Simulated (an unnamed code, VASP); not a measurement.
## One calculation of Cs3N, two programs

```
CELL_PARAMETERS angstrom
5.33591 0.00000 0.00000
0.00000 5.33591 0.00000
0.00000 0.00000 5.33591
ATOMIC_POSITIONS crystal
Cs 0.00000 0.50000 0.50000
Cs 0.50000 0.00000 0.50000
Cs 0.50000 0.50000 0.00000
N 0.00000 0.00000 0.00000
```

Alike in both runs: functional PBE; k mesh 3 × 3 × 3; occupations gaussian, width 0.15 eV; no spin polarisation.

The unnamed code relaxed the structure, and its values are those at the end. VASP's run is a single point on that final structure, the one shown.

```csv
,VASP,unnamed code
version,VASP 6.6.1,unnamed code
potentials or method,"VASP PAW PBE potentials, release 64 (Cs_sv, N)","scalar-relativistic, plane waves, PAW"
plane-wave cutoff (eV),600,420
valence electrons in the cell,32,32
```

|  | VASP | unnamed code | unnamed code less VASP |
| --- | --- | --- | --- |
| gap on the k mesh at the Fermi level (eV) | none | none | - |
| pressure (GPa) | 0.1 | 0.0 | -0.11 |

A gap of «none» marks a metal or a gap that the smearing closes.

The k mesh is coarse, so the values compare programs but aren't converged. Spin-orbit coupling is off throughout.

Run times:

- unnamed code: 1.8 s of wall time on 1 thread of an AMD EPYC 9R45 (Zen 5), started by `dft run input.yaml --threads 1 --pin off --max-ram 2560MiB --backend cpu --events-out ev --progress --plain --runs-dir out`.

Each run was timed once on a host shared with other jobs, which can slow it. The unnamed code's time covers its whole relaxation, of 4 steps. The unnamed code was a development build. These times show the scale of the cost.
